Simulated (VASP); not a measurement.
Wanted: the native input for a VASP 6.6.1 run.

```yaml
Task: relaxation of the atoms
Functional: r2SCAN
Potentials_or_basis: VASP PAW PBE potentials, release 64 (Be, Te)
Cutoff: 580 eV
k_mesh: 8 × 8 × 8
Occupations: gaussian, width 0.02 eV
Spin: no spin polarisation
Dipole_correction: no
Further_INCAR_settings: ALGO = Normal; EDIFF = 1e-07; IBRION = 2; EDIFFG = -0.002; NSW = 60
```

BeTe:

```
Be Te
1.0
     0.00000    2.83575    2.80039
     2.83575    0.00000    2.80039
     2.83575    2.83575    0.00000
Be Te
1 1
Cartesian
  0.0000 0.0000 0.0000
  1.4179 1.4179 1.4002
```

This cell differs from its parent crystal: strained cell.

These files were run (other wordings do the same):

POSCAR

```
BeTe
1.0
    0.0000000000      2.8357469363      2.8003884957
    2.8357469363      0.0000000000      2.8003884957
    2.8357469363      2.8357469363      0.0000000000
Be Te
1 1
Direct
    0.0000000000      0.0000000000      0.0000000000
    0.2500000000      0.2500000000      0.2500000000
```

INCAR.step1

```
SYSTEM = BeTe
ALGO = Normal ; EDIFF = 1E-5
EDIFFG = -0.01 ; ENCUT = 580
GGA = PE ; GGA_COMPAT = .False.
IBRION = 2 ; ISMEAR = 0
LASPH = .True. ; LCHARG = .False.
LREAL = .False. ; LWAVE = .True.
NELM = 120 ; NELMIN = 4
NSW = 100 ; PREC = Accurate
SIGMA = 0.02
```

INCAR.step2

```
SYSTEM = BeTe
ALGO = Normal ; EDIFF = 1E-7
EDIFFG = -0.002 ; ENCUT = 580
GGA_COMPAT = .False. ; IBRION = 2
ISIF = 2 ; ISMEAR = 0
ISTART = 1 ; LASPH = .True.
LCHARG = .False. ; LMIXTAU = .True.
LREAL = .False. ; LWAVE = .False.
METAGGA = R2SCAN ; NELM = 120
NELMIN = 4 ; NSW = 60
PREC = Accurate ; SIGMA = 0.02
```

KPOINTS

```
k-points
0
Gamma
  8 8 8
  0 0 0
```

Potentials or basis: VASP PAW PBE potentials, release 64 (Be, Te).

Command:

```bash
$ cat potpaw_PBE.64/Be/POTCAR potpaw_PBE.64/Te/POTCAR > POTCAR
$ cp INCAR.step1 INCAR
$ mpirun -np 1 vasp_std > vasp.out
$ cp INCAR.step2 INCAR
$ mpirun -np 1 vasp_std > vasp.out
```

It gave:

The pressure after relaxing is 0.5 GPa and the band gap on the k mesh is 2.25 eV (least direct gap 3.96 eV).

Caveat: the cell differs from its parent crystal (strained cell); the PAW data sets were made with another functional, which shifts forces and pressure a little; spin-orbit coupling is left out, which moves the levels of the heavy elements.

Wall time 110 s on 1 thread of Intel Xeon 8259CL, on a shared host, peak memory 0.2 GiB.
